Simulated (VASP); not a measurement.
# LaRe (Pm-3m) in VASP: further runs

LaRe is run at these levels: PBEsol; tasks: single point.

Program: VASP 6.6.1. These are calculated values, not measurements. Logs are shortened: lines on timing, memory, paths and dates and some standing lists are left out, and cuts for length are marked.

### Step 1. The cell of the first run

It takes space group Pm-3m (No. 221, cubic). The conventional cell has a = 3.568 Å, b = 3.568 Å, c = 3.568 Å, α = 90.00°, β = 90.00°, γ = 90.00°. Within 4.1 Å of La (site symmetry m-3m) lie 8 Re at 3.09 Å and 6 La at 3.57 Å. Within 4.1 Å of Re (site symmetry m-3m) lie 8 La at 3.09 Å and 6 Re at 3.57 Å.

### Step 2. Single point, PBEsol (22.71 Å³/atom)

The input, INCAR:

```
ALGO = All
EDIFF = 1E-6
ENCUT = 500
GGA = PS
GGA_COMPAT = F
ISEARCH = 1
ISIF = 2
ISMEAR = 0
KPAR = 4
LASPH = T
LCHARG = F
LMAXMIX = 6
LREAL = F
LWAVE = F
NBANDS = 16
NELM = 300
PREC = Accurate
SIGMA = 0.05
```

The input, KPOINTS:

```
k-points
0
Gamma
  8 8 8
```

The input, POSCAR:

```
LaRe
1.0
    3.5677953706      0.0000000000      0.0000000000
    0.0000000000      3.5677953706      0.0000000000
    0.0000000000      0.0000000000      3.5677953706
La Re
1 1
Direct
    0.0000000000      0.0000000000      0.0000000000
    0.5000000000      0.5000000000      0.5000000000
```

Potentials or basis: VASP PAW PBE potentials, release 64 (La, Re).

Command:

```
$ cat potpaw_PBE.64/La/POTCAR potpaw_PBE.64/Re/POTCAR > POTCAR
$ mpirun -np 4 vasp_std > vasp.out
```

OUTCAR:

```text
EDIFF = 1E-6
   ENCUT = 500
   GGA = PS
   ISIF = 2
   ISMEAR = 0
   LASPH = T
   LREAL = F
   NELM = 300
   PREC = Accurate

 ion  position               nearest neighbor table
   1  0.000  0.000  0.000-   2 3.09   2 3.09   2 3.09   2 3.09   2 3.09   2 3.09   2 3.09   2 3.09

   2  0.500  0.500  0.500-   1 3.09   1 3.09   1 3.09   1 3.09   1 3.09   1 3.09   1 3.09   1 3.09

  LATTYP: Found a simple cubic cell.
 ALAT       =     3.5677953706

  Lattice vectors:

 A1 = (   3.5677953706,   0.0000000000,   0.0000000000)
 A2 = (   0.0000000000,   3.5677953706,   0.0000000000)
 A3 = (   0.0000000000,   0.0000000000,   3.5677953706)

Analysis of symmetry for initial positions (statically):
=====================================================================
 Subroutine PRICEL returns:
 Original cell was already a primitive cell.

 Routine SETGRP: Setting up the symmetry group for a
 simple cubic supercell.

 Subroutine GETGRP returns: Found 48 space group operations
 (whereof 48 operations were pure point group operations)
 out of a pool of 48 trial point group operations.

The static configuration has the point symmetry O_h .

Analysis of symmetry for dynamics (positions and initial velocities):
=====================================================================
 Subroutine PRICEL returns:
 Original cell was already a primitive cell.

 Routine SETGRP: Setting up the symmetry group for a
 simple cubic supercell.

 Subroutine GETGRP returns: Found 48 space group operations
 (whereof 48 operations were pure point group operations)
 out of a pool of 48 trial point group operations.

The dynamic configuration has the point symmetry O_h .

 Subroutine INISYM returns: Found 48 space group operations
 (whereof 48 operations are pure point group operations),
 and found     1 'primitive' translations

----------------------------------------------------------------------------------------

                                     Primitive cell

  volume of cell :      45.4151

  direct lattice vectors                    reciprocal lattice vectors
     3.567795371  0.000000000  0.000000000     0.280285133  0.000000000  0.000000000
     0.000000000  3.567795371  0.000000000     0.000000000  0.280285133  0.000000000
     0.000000000  0.000000000  3.567795371     0.000000000  0.000000000  0.280285133

  length of vectors
     3.567795371  3.567795371  3.567795371     0.280285133  0.280285133  0.280285133

  position of ions in fractional coordinates (direct lattice)
     0.000000000  0.000000000  0.000000000
     0.500000000  0.500000000  0.500000000

  ion indices of the primitive-cell ions
   primitive index   ion index
                 1           1
                 2           2

----------------------------------------------------------------------------------------

 KPOINTS: k-points

Automatic generation of k-mesh.
 Grid dimensions read from file:
 generate k-points for:    8    8    8

 Generating k-lattice:

  Cartesian coordinates                     Fractional coordinates (reciprocal lattice)
     0.035035642  0.000000000  0.000000000     0.125000000  0.000000000  0.000000000
     0.000000000  0.035035642  0.000000000     0.000000000  0.125000000  0.000000000
     0.000000000  0.000000000  0.035035642     0.000000000  0.000000000  0.125000000

  Length of vectors
     0.035035642  0.035035642  0.035035642

  Shift w.r.t. Gamma in fractional coordinates (k-lattice)
     0.000000000  0.000000000  0.000000000

 Subroutine IBZKPT returns following result:
 ===========================================

 Found     35 irreducible k-points:

 Following reciprocal coordinates:
            Coordinates               Weight
  0.000000  0.000000  0.000000      1.000000
  0.125000  0.000000  0.000000      6.000000
  0.250000  0.000000  0.000000      6.000000
  0.375000  0.000000  0.000000      6.000000
  0.500000  0.000000  0.000000      3.000000
  0.125000  0.125000  0.000000     12.000000
[... 16 lines left out ...]
  0.375000  0.375000  0.125000     24.000000
  0.500000  0.375000  0.125000     24.000000
 [... further k-points ...]
   k-points           NKPTS =     35   k-points in BZ     NKDIM =     35   number of bands    NBANDS=     16
   number of dos      NEDOS =    301   number of ions     NIONS =      2
   total plane-waves  NPLWV =  21952
   dimension x,y,z NGX =    28 NGY =   28 NGZ =   28
   dimension x,y,z NGXF=    56 NGYF=   56 NGZF=   56
   ions per type =               1   1
   NGX,Y,Z   is equivalent  to a cutoff of  13.05, 13.05, 13.05 a.u.
   NGXF,Y,Z  is equivalent  to a cutoff of  26.09, 26.09, 26.09 a.u.
 SYSTEM =  unknown system
   PREC   = accura    normal or accurate (medium, high low for compatibility)
   ISTART =      0    job   : 0-new  1-cont  2-samecut
   ICHARG =      2    charge: 1-file 2-atom 10-const
   ISPIN  =      1    spin polarized calculation?
   LNONCOLLINEAR =      F non collinear calculations
   LSORBIT =      F    spin-orbit coupling
   LASPH  =      T    aspherical Exc in radial PAW
   ENCUT  =  500.0 eV  36.75 Ry    6.06 a.u.   6.50  6.50  6.50*2*pi/ulx,y,z
   NELM   =    300;   NELMIN=  2; NELMDL= -5     # of ELM steps
   EDIFF  = 0.1E-05   stopping-criterion for ELM
   LREAL  =      F    real-space projection
   EDIFFG = 0.1E-04   stopping-criterion for IOM
   NSW    =      0    number of steps for IOM
   IBRION =     -1    ionic relax: 0-MD 1-quasi-New 2-CG
   NFREE  =      0    steps in history (QN), initial steepest desc. (CG)
   ISIF   =      2    stress and relaxation
   ISYM   =      2    0-nonsym 1-usesym 2-fastsym
   POTIM  = 0.5000    time-step for ionic-motion
   TEBEG  =    0.0;   TEEND  =   0.0 temperature during run
   PSTRESS=    0.0 pullay stress
   NELECT =      18.0000    total number of electrons
   NUPDOWN=      -1.0000    fix difference up-down
   EMIN   =  10.00;   EMAX   =-10.00  energy-range for DOS
   EFERMI =   0.00;   METHOD = LEGACY
   ISMEAR =     0;   SIGMA  =   0.05  broadening in eV -4-tet -1-fermi 0-gaus
   EFERMI_NEDOS =   21; number of points for ismear=-14 and -15
   IALGO  =     58    algorithm
   IMIX   =      4    mixing-type and parameters
     AMIX     =   0.40;   BMIX     =  1.00
     AMIX_MAG =   1.60;   BMIX_MAG =  1.00
  volume/ion in A,a.u.               =      22.71       153.24
  Fermi-wavevector in a.u.,A,eV,Ry     =   1.202539  2.272469 19.675376  1.446099
  Thomas-Fermi vector in A             =   2.338317
   LORBIT       =      0    0 simple, 1 ext, 2 COOP (PROOUT), +10 PAW based schemes
   GGA     = PS    functional components
   LHFCALC =     F    Hartree Fock is set to
   AEXX    =    0.0000 exact exchange contribution
   IVDW    =     0    specifies the selected vdW correction
   LEPSILON=     F    determine dielectric tensor
   LRPA    =     F    only Hartree local field effects (RPA)
 non-spin polarized calculation
 Gauss-broadening in eV      SIGMA  =   0.05
  energy-cutoff  :      500.00
  volume of cell :       45.42
 maximum number of plane-waves:      1189
 NGX is ok and might be reduce to    28

 number of electron      17.9999999 magnetization

 Free energy of the ion-electron system (eV)
  ---------------------------------------------------
  ext. energy  EPLUGINS =         0.00000000
  ---------------------------------------------------
  free energy    TOTEN  =       -16.98738217 eV

  energy without entropy =      -16.98096690  energy(sigma->0) =      -16.98417454

 E-fermi :   8.2263     XC(G=0): -11.6598

 val. band max:        8.2070901631   @ k =   0.2500   0.1250   0.1250
 cond. band min:       8.2296276221   @ k =   0.3750   0.3750   0.2500
 fundamental gap:      0.0225374590
 Fermi energy:         8.2263160731

 k-point     1 :       0.0000    0.0000    0.0000
  band No.  band energies     occupation
      1     -23.0294      2.00000
      2      -6.3114      2.00000
      3      -6.3114      2.00000
      4      -6.3114      2.00000
      5       3.1867      2.00000
      6       4.9689      2.00000
[... 8 lines left out ...]
     15      11.9086      0.00000
     16      11.9097      0.00000

 k-point     2 :       0.1250    0.0000    0.0000
  band No.  band energies     occupation
      1     -23.0085      2.00000
      2      -6.5612      2.00000
      3      -6.3030      2.00000
      4      -6.3030      2.00000
      5       3.5675      2.00000
      6       5.0928      2.00000
[... 8 lines left out ...]
     15      11.9184      0.00000
     16      11.9186      0.00000

 k-point     3 :       0.2500    0.0000    0.0000
  band No.  band energies     occupation
      1     -22.9572      2.00000
      2      -7.1058      2.00000
      3      -6.2828      2.00000
      4      -6.2828      2.00000
      5       4.5313      2.00000
      6       5.4421      2.00000
[... 8 lines left out ...]
     15      12.1102      0.00000
     16      12.1114      0.00000

 k-point     4 :       0.3750    0.0000    0.0000
  band No.  band energies     occupation
      1     -22.9049      2.00000
      2      -7.5890      2.00000
      3      -6.2626      2.00000
      4      -6.2626      2.00000
      5       5.7769      2.00000
      6       5.9158      2.00000
[... 8 lines left out ...]
     15      12.2725      0.00000
     16      12.3086      0.00000
[... 324 lines left out ...]
 k-point    22 :       0.5000    0.2500    0.1250
  band No.  band energies     occupation
      1     -22.8110      2.00000
      2      -7.5562      2.00000
      3      -6.8407      2.00000
      4      -6.3558      2.00000
      5       5.2429      2.00000
      6       6.4844      2.00000
[... 8 lines left out ...]
     15      12.3145      0.00000
     16      12.3702      0.00000

 k-point    23 :       0.3750    0.3750    0.1250
  band No.  band energies     occupation
      1     -22.7882      2.00000
      2      -7.3081      2.00000
      3      -7.2445      2.00000
      4      -6.3215      2.00000
      5       4.7757      2.00000
      6       6.3460      2.00000
[... 8 lines left out ...]
     15      12.0433      0.00000
     16      12.3108      0.00000

 k-point    24 :       0.5000    0.3750    0.1250
  band No.  band energies     occupation
      1     -22.7706      2.00000
      2      -7.4338      2.00000
      3      -7.2291      2.00000
      4      -6.2973      2.00000
      5       4.5610      2.00000
      6       6.2534      2.00000
[... 8 lines left out ...]
     15      12.0217      0.00000
     16      12.2554      0.00000

 [... further k-points ...]

------------------------ aborting loop because EDIFF is reached ----------------------------------------

  FORCE on cell =-STRESS in cart. coord.  units (eV):
  Direction    XX          YY          ZZ          XY          YZ          ZX
  --------------------------------------------------------------------------------------
  -------------------------------------------------------------------------------------
  Total       -1.0978899     -1.0978899     -1.0978899      0.0000000      0.0000000      0.0000000
  in kB      -38.7319669    -38.7319669    -38.7319669      0.0000000      0.0000000      0.0000000
  external PRESSURE =     -38.7319669 kB  Pullay stress =       0.0000000 kB

 VOLUME and BASIS-vectors are now :
 -----------------------------------------------------------------------------
  energy-cutoff  :      500.00
  volume of cell :       45.42
      direct lattice vectors                 reciprocal lattice vectors
     3.567795371  0.000000000  0.000000000     0.280285133  0.000000000  0.000000000
     0.000000000  3.567795371  0.000000000     0.000000000  0.280285133  0.000000000
     0.000000000  0.000000000  3.567795371     0.000000000  0.000000000  0.280285133

 POSITION                                       TOTAL-FORCE (eV/Angst)
 -----------------------------------------------------------------------------------
      0.00000      0.00000      0.00000         0.000000      0.000000      0.000000
      1.78390      1.78390      1.78390         0.000000      0.000000      0.000000
 -----------------------------------------------------------------------------------
    total drift:                                0.000000      0.000000      0.000000

  FREE ENERGIE OF THE ION-ELECTRON SYSTEM (eV)
  ---------------------------------------------------
  free  energy   TOTEN  =       -16.9873821720 eV

  energy  without entropy=      -16.9809675783  energy(sigma->0) =      -16.98417488
```

It took 47 s on 4 MPI ranks of Intel Xeon Platinum 8259CL at 2.50GHz (Skylake/Cascade Lake), shared host; peak memory 0.19 GiB.

What came out:

```
Free energy            : -16.9874 eV
Pressure               : -3.9 GPa
Band gap on the k mesh : zero (bands 9 and 10 overlap by 2.03 eV)
```

Caveat: the cell stands under tension; the PAW data sets were made with another functional, which shifts forces and pressure a little; spin-orbit coupling is left out, which moves the levels of the heavy elements.

### Step 3. Single point, PBEsol (21.40 Å³/atom)

This run uses another cell than the first one, of 21.40 Å³/atom.

The input, INCAR:

```
SYSTEM = LaRe
PREC     = Accurate       ! precision mode
ENCUT    = 500            ! plane-wave cutoff, eV
EDIFF    = 1E-6           ! SCF threshold, eV
ISMEAR   = 0              ! smearing method
SIGMA    = 0.05           ! smearing width, eV
LREAL    = .False.        ! projectors in reciprocal space
LASPH    = .True.         ! aspherical terms in the spheres
NELM     = 300            ! most SCF steps
ALGO     = All            ! electronic algorithm
ISIF     = 2              ! what is computed and relaxed
LWAVE    = .False.        ! write WAVECAR
LCHARG   = .True.         ! write CHGCAR
GGA      = PS             ! functional
LVHAR    = .True.       
NBANDS   = 16             ! bands
GGA_COMPAT= .False.      
LMAXMIX  = 6              ! l up to which the mixer works
ISEARCH  = 1            
KPAR     = 4
```

The input, KPOINTS:

```
regular mesh
0
Gamma
  8 8 8
  0 0 0
```

The input, POSCAR:

```
LaRe
1.0
    3.4978204815      0.0000000000      0.0000000000
    0.0000000000      3.4978204815      0.0000000000
    0.0000000000      0.0000000000      3.4978204815
La Re
1 1
Direct
    0.0000000000      0.0000000000      0.0000000000
    0.5000000000      0.5000000000      0.5000000000
```

Potentials or basis: VASP PAW PBE potentials, release 64 (La, Re).

Command:

```
$ cat potpaw_PBE.64/La/POTCAR potpaw_PBE.64/Re/POTCAR > POTCAR
$ mpirun -np 4 vasp_std > vasp.out
```

Wall time 38 s (4 MPI ranks of Intel Xeon Platinum 8375C at 2.90GHz (Ice Lake), shared host); peak memory 0.18 GiB.

The run converged. Its results:

```
Free energy            : -17.0041 eV
Pressure               : 2.1 GPa
Band gap on the k mesh : zero (bands 9 and 10 overlap by 2.30 eV)
```

Levels at points of the mesh, in eV from the Fermi level:
```tsv
k point	band 7	band 8	band 9	band 10	band 11	band 12
(0.00, 0.00, 0.00)	-3.62	-0.15	-0.15	-0.15	3.68	3.68
(0.50, 0.00, 0.00)	-1.12	-0.09	-0.09	0.11	0.42	1.48
(0.50, 0.50, 0.00)	-1.74	-1.74	1.52	1.59	2.70	2.70
(0.50, 0.50, 0.50)	-1.10	0.05	0.05	0.05	1.46	1.68
```

Caveat: the PAW data sets were made with another functional, which shifts forces and pressure a little; spin-orbit coupling is left out, which moves the levels of the heavy elements.

The gap in the log of VASP goes by the Fermi energy; the results here count the filled bands.